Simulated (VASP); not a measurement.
A run of VASP 6.6.1:

File INCAR:

```
SYSTEM = Ge
PREC = Accurate ; ENCUT = 410
EDIFF = 1E-8 ; ISMEAR = -1
SIGMA = 0.05 ; LREAL = .FALSE.
LASPH = .TRUE. ; NELM = 120
ALGO = Normal ; ISIF = 2
LWAVE = .FALSE. ; LCHARG = .FALSE.
GGA = CA ; LEFG = .TRUE.
NBANDS = 21 ; GGA_COMPAT = .FALSE.
```

The input KPOINTS:

```
Automatic mesh
0
G
  10 10 10
  0 0 0
```

POSCAR

```
Ge
1.0
    0.0000000000      2.8570577000      2.8287700000
    2.8570577000      0.0000000000      2.8287700000
    2.8570577000      2.8570577000      0.0000000000
Ge
2
Direct
    0.5000000000      0.5000000000      0.5000000000
    0.7500000000      0.7500000000      0.7500000000
```

Potentials or basis: VASP PAW LDA potentials, release 64 (Ge_d).

Run with:

```bash
$ cat potpaw_LDA.64/Ge_d/POTCAR > POTCAR
$ mpirun -np 1 vasp_std > vasp.out
```

Hardware: 1 thread of Intel(R) Xeon(R) Processor (Emerald Rapids), with other jobs on the host.

Question: Estimate the wall time of this run.

Answer: It took 62 s on 1 thread of Intel(R) Xeon(R) Processor (Emerald Rapids), on a shared host, peak memory 0.17 GiB. Counts: scf iterations 12, k points 102.
